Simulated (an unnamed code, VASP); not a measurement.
One calculation of AlP, two programs

```
Al P
1.0
     0.00000    2.73920    2.73920
     2.73920    0.00000    2.73920
     2.73920    2.73920    0.00000
Al P
1 1
Direct
  0.00000 0.00000 0.00000
  0.25000 0.25000 0.25000
```

Alike in both runs: functional r2SCAN; k mesh 8 × 8 × 8; occupations gaussian, width 0.02 eV; no spin polarisation.

The unnamed code relaxed the structure, and its values are those at the end. VASP's run is a single point on that final structure, the one shown.

```csv
,VASP,unnamed code
version,VASP 6.6.1,unnamed code
potentials or method,"VASP PAW PBE potentials, release 64 (Al, P)","scalar-relativistic, plane waves, PAW"
plane-wave cutoff (eV),550,500
valence electrons in the cell,8,8
```

|  | VASP | unnamed code | unnamed code less VASP |
| --- | --- | --- | --- |
| gap on the k mesh at the Fermi level (eV) | 1.93 | 1.93 | -0.003 |
| least direct gap on the mesh (eV) | 3.91 | 3.90 | -0.006 |
| pressure (GPa) | -0.3 | 0.0 | +0.29 |

VASP's potentials were made for PBE, not for r2SCAN. The functional is the same, so the differences come from potentials, cutoffs and numerics.

Run times:

- unnamed code: 2.5 s of wall time on 4 threads of an Intel Xeon Platinum 8488C (Sapphire Rapids), started by `dft run input.yaml --threads 4 --pin off --max-ram 10240MiB --backend cpu --events-out ev --progress --plain --runs-dir out`.

Each time is that of a single run on a shared host, so it is rough. The unnamed code's time covers its whole relaxation, of 4 steps. The unnamed code was a development build.
